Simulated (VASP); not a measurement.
# V (Im-3m) in VASP: single point with r2SCAN

Aim: the single point of V with r2SCAN.

Program: VASP 6.6.1. These are calculated values, not measurements. Logs are shortened: lines on timing, memory, paths and dates and some standing lists are left out, and cuts for length are marked.

## 1. The cell of the first run

It takes space group Im-3m (No. 229, cubic). The conventional cell has a = 2.982 Å, b = 2.982 Å, c = 2.982 Å, α = 90.00°, β = 90.00°, γ = 90.00°. V (site symmetry m-3m) has 14 V at 2.58 to 2.98 Å within 3.4 Å.

## 2. Single point, r2SCAN, collinear spin, ferromagnetic start

The input, POSCAR:

```
V
1.0
   -1.4911995862      1.4911995862      1.4911995862
    1.4911995862     -1.4911995862      1.4911995862
    1.4911995862      1.4911995862     -1.4911995862
V
1
Direct
    0.0000000000      0.0000000000      0.0000000000
```

The input, INCAR.step1:

```
ALGO = Normal
EDIFF = 1E-5
ENCUT = 550
GGA = PE
GGA_COMPAT = False
ISMEAR = 0
ISPIN = 2
LASPH = True
LCHARG = False
LMAXMIX = 4
LREAL = False
LWAVE = True
MAGMOM = 2
NBANDS = 16
NELM = 200
PREC = Accurate
SIGMA = 0.1
```

The input, INCAR.step2:

```
ALGO = Normal
EDIFF = 1E-6
ENCUT = 550
GGA_COMPAT = False
ISIF = 2
ISMEAR = 0
ISPIN = 2
ISTART = 1
LASPH = True
LCHARG = False
LMAXMIX = 4
LMIXTAU = True
LORBIT = 11
LREAL = False
LWAVE = False
MAGMOM = 2
METAGGA = R2SCAN
NBANDS = 16
NELM = 200
PREC = Accurate
SIGMA = 0.1
```

The input, KPOINTS:

```
k-points
0
Gamma
  8 8 8
```

Potentials or basis: VASP PAW PBE potentials, release 64 (V_sv).

The run is started by

```bash
$ cat potpaw_PBE.64/V_sv/POTCAR > POTCAR
$ cp INCAR.step1 INCAR
$ mpirun -np 1 vasp_std > vasp.out
$ cp INCAR.step2 INCAR
$ mpirun -np 1 vasp_std > vasp.out
```

OUTCAR:

```text
EDIFF = 1E-6
   ENCUT = 550
   ISIF = 2
   ISMEAR = 0
   ISPIN = 2
   ISTART = 1
   LASPH = True
   LORBIT = 11
   LREAL = False
   METAGGA = R2SCAN
   NELM = 200
   PREC = Accurate

 ion  position               nearest neighbor table
   1  0.000  0.000  0.000-

  LATTYP: Found a body centered cubic cell.
 ALAT       =     2.9823991724

  Lattice vectors:

 A1 = (  -1.4911995862,   1.4911995862,   1.4911995862)
 A2 = (   1.4911995862,  -1.4911995862,   1.4911995862)
 A3 = (   1.4911995862,   1.4911995862,  -1.4911995862)

Analysis of symmetry for initial positions (statically):
=====================================================================
 Subroutine PRICEL returns:
 Original cell was already a primitive cell.

 Routine SETGRP: Setting up the symmetry group for a
 body centered cubic supercell.

 Subroutine GETGRP returns: Found 48 space group operations
 (whereof 48 operations were pure point group operations)
 out of a pool of 48 trial point group operations.

The static configuration has the point symmetry O_h .

Analysis of symmetry for dynamics (positions and initial velocities):
=====================================================================
 Subroutine PRICEL returns:
 Original cell was already a primitive cell.

 Routine SETGRP: Setting up the symmetry group for a
 body centered cubic supercell.

 Subroutine GETGRP returns: Found 48 space group operations
 (whereof 48 operations were pure point group operations)
 out of a pool of 48 trial point group operations.

The dynamic configuration has the point symmetry O_h .

Analysis of structural, dynamic, and magnetic symmetry:
=====================================================================
 Subroutine PRICEL returns:
 Original cell was already a primitive cell.

 Routine SETGRP: Setting up the symmetry group for a
 body centered cubic supercell.

 Subroutine GETGRP returns: Found 48 space group operations
 (whereof 48 operations were pure point group operations)
 out of a pool of 48 trial point group operations.

The overall configuration has the point symmetry O_h .

 Subroutine INISYM returns: Found 48 space group operations
 (whereof 48 operations are pure point group operations),
 and found     1 'primitive' translations

----------------------------------------------------------------------------------------

                                     Primitive cell

  volume of cell :      13.2638

  direct lattice vectors                    reciprocal lattice vectors
    -1.491199586  1.491199586  1.491199586     0.000000000  0.335300522  0.335300522
     1.491199586 -1.491199586  1.491199586     0.335300522  0.000000000  0.335300522
[... 103 lines left out ...]
     AMIX_MAG =   1.60;   BMIX_MAG =  1.00
  volume/ion in A,a.u.               =      13.26        89.51
  Fermi-wavevector in a.u.,A,eV,Ry     =   1.626173  3.073022 35.979788  2.644440
  Thomas-Fermi vector in A             =   2.719176
   LORBIT       =     11    0 simple, 1 ext, 2 COOP (PROOUT), +10 PAW based schemes
   METAGGA = R2SCAN    functional components
   LHFCALC =     F    Hartree Fock is set to
   AEXX    =    0.0000 exact exchange contribution
   IVDW    =     0    specifies the selected vdW correction
   LEPSILON=     F    determine dielectric tensor
   LRPA    =     F    only Hartree local field effects (RPA)
 spin polarized calculation
 Gauss-broadening in eV      SIGMA  =   0.10
  energy-cutoff  :      550.00
  volume of cell :       13.26
 maximum number of plane-waves:       402
   NGX =  9   NGY =  9   NGZ =  9

 number of electron      12.9999992 magnetization       0.0012389

 Free energy of the ion-electron system (eV)
  ---------------------------------------------------
  ext. energy  EPLUGINS =         0.00000000
  ---------------------------------------------------
  free energy    TOTEN  =       -14.14063167 eV

  energy without entropy =      -14.12972382  energy(sigma->0) =      -14.13517775

 E-fermi :   9.8858     XC(G=0): -14.1533

 val. band max:        9.8853973845   @ k =   0.3750   0.1250   0.1250
 cond. band min:       9.9233993156   @ k =  -0.2500   0.2500   0.1250
 fundamental gap:      0.0380019311
 Fermi energy:         9.8858244018

 spin component 1

 k-point     1 :       0.0000    0.0000    0.0000
  band No.  band energies     occupation
      1     -56.3945      1.00000
      2     -28.5213      1.00000
      3     -28.5213      1.00000
      4     -28.5213      1.00000
      5       2.7649      1.00000
      6      10.3728      0.00000
[... 435 lines left out ...]
      5       7.4677      1.00000
      6       8.3236      1.00000
[... 8 lines left out ...]
     15      41.1905      0.00000
     16      41.3584      0.00000

 [... further k-points ...]

 spin component 2

 k-point     1 :       0.0000    0.0000    0.0000
  band No.  band energies     occupation
      1     -56.3933      1.00000
      2     -28.5201      1.00000
      3     -28.5201      1.00000
      4     -28.5201      1.00000
      5       2.7657      1.00000
      6      10.3745      0.00000
[... 435 lines left out ...]
      5       7.4684      1.00000
      6       8.3242      1.00000
[... 8 lines left out ...]
     15      41.1918      0.00000
     16      41.3592      0.00000

 [... further k-points ...]

------------------------ aborting loop because EDIFF is reached ----------------------------------------

  FORCE on cell =-STRESS in cart. coord.  units (eV):
  Direction    XX          YY          ZZ          XY          YZ          ZX
  --------------------------------------------------------------------------------------
  -------------------------------------------------------------------------------------
  Total       -0.0461114     -0.0461114     -0.0461114     -0.0000000      0.0000000      0.0000000
  in kB       -5.5699593     -5.5699593     -5.5699593     -0.0000000      0.0000000      0.0000000
  external PRESSURE =      -5.5699593 kB  Pullay stress =       0.0000000 kB

 VOLUME and BASIS-vectors are now :
 -----------------------------------------------------------------------------
  energy-cutoff  :      550.00
  volume of cell :       13.26
      direct lattice vectors                 reciprocal lattice vectors
    -1.491199586  1.491199586  1.491199586     0.000000000  0.335300522  0.335300522
     1.491199586 -1.491199586  1.491199586     0.335300522  0.000000000  0.335300522
     1.491199586  1.491199586 -1.491199586     0.335300522  0.335300522  0.000000000

 POSITION                                       TOTAL-FORCE (eV/Angst)
 -----------------------------------------------------------------------------------
      0.00000      0.00000      0.00000         0.000000      0.000000      0.000000
 -----------------------------------------------------------------------------------
    total drift:                                0.000000     -0.000000      0.000000

  FREE ENERGIE OF THE ION-ELECTRON SYSTEM (eV)
  ---------------------------------------------------
  free  energy   TOTEN  =       -14.1406316676 eV

  energy  without entropy=      -14.1297238243  energy(sigma->0) =      -14.13517775

 total charge

# of ion       s       p       d       tot
------------------------------------------
    1        2.343   6.232   3.083  11.658

 magnetization (x)

# of ion       s       p       d       tot
------------------------------------------
    1        0.000   0.000   0.001   0.001
```

Run time: 46 s. Hardware: 1 thread of Intel Xeon (Emerald Rapids), shared host; peak memory 0.14 GiB.

What came out:

```yaml
Free_energy: -14.1406 eV
Pressure: -0.6 GPa
Net_moment: 0.00 μB per cell
Valence_electrons_inside_the_program's_atomic_spheres: V 11.66
```

Levels at points of the mesh, in eV from the Fermi level:
Spin up:
```tsv
k point	band 4	band 5	band 6	band 7	band 8	band 9
(0.00, 0.00, 0.00)	-38.41	-7.12	0.49	0.49	0.49	2.72
(0.50, 0.00, 0.00)	-38.42	-3.41	-1.18	1.54	2.69	3.11
(0.50, 0.50, 0.50)	-39.07	-3.19	-3.19	3.97	3.97	3.97
```
Spin down:
| k point | band 3 | band 4 | band 5 | band 6 | band 7 | band 8 | band 9 | band 10 |
| --- | --- | --- | --- | --- | --- | --- | --- | --- |
| (0.00, 0.00, 0.00) | -38.41 | -38.41 | -7.12 | 0.49 | 0.49 | 0.49 | 2.72 | 2.72 |
| (0.50, 0.00, 0.00) | -38.71 | -38.41 | -3.41 | -1.18 | 1.55 | 2.69 | 3.11 | 4.39 |
| (0.50, 0.50, 0.50) | -39.07 | -39.07 | -3.19 | -3.19 | 3.97 | 3.97 | 3.97 | 10.77 |

Caveat: the k points lie up to 0.37 Å⁻¹ apart; the moments typed at the start vanished in this run; the PAW data sets were made with another functional, which shifts forces and pressure a little.
